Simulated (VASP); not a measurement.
Here is a VASP 6.6.1 calculation.

File INCAR:

```
PREC     = Accurate       # precision mode
ENCUT    = 400            # plane-wave cutoff, eV
EDIFF    = 1E-8           # SCF threshold, eV
ISMEAR   = -1             # smearing method
SIGMA    = 0.05           # smearing width, eV
LREAL    = False          # projectors in reciprocal space
LASPH    = True           # aspherical terms in the spheres
NELM     = 200            # most SCF steps
ALGO     = Normal         # electronic algorithm
ISIF     = 2              # what is computed and relaxed
LWAVE    = False          # write WAVECAR
LCHARG   = False          # write CHGCAR
GGA      = PS             # functional
LEFG     = True         
NBANDS   = 18             # bands
GGA_COMPAT= False        
LMAXMIX  = 6              # l up to which the mixer works
```

Contents of KPOINTS:

```
regular mesh
0
Gamma
  5 5 3
```

POSCAR

```
La
1.0
    3.7500000000      0.0000000000      0.0000000000
   -1.8750000000      3.2475952642      0.0000000000
    0.0000000000      0.0000000000      6.0700000000
La
2
Direct
    0.3333333333      0.6666666667      0.2500000000
    0.6666666667      0.3333333333      0.7500000000
```

Potentials or basis: VASP PAW PBE potentials, release 64 (La).

Run with:

```bash
$ cat potpaw_PBE.64/La/POTCAR > POTCAR
$ mpirun -np 1 vasp_std > vasp.out
```

Task: What does it give for the pressure?

Result: -1.6 GPa.

Task: What does it give for the band gap on the k mesh?

Result: Zero (bands 11 and 12 overlap by 1.43 eV).

Electric field gradients, principal values (V/Å²):
```tsv
atom	least	middle	greatest (by size)
1 La	-11.476	-11.477	22.953
2 La	-11.476	-11.477	22.953
```

Caveat: the k points lie up to 0.39 Å⁻¹ apart, too coarse for converged energies and pressures of a metal; without QUAD_EFG the Cq values of the log hold for a quadrupole moment of 1 mb, not for the nuclei; the PAW data sets were made with another functional, which shifts forces and pressure a little; spin-orbit coupling is left out, which moves the levels of the heavy elements.

Cost: the VASP run behind this (2 atoms in its input) took 9.6 s (wall time) on one MPI rank of Intel Xeon 8481C. The host was shared with other jobs.
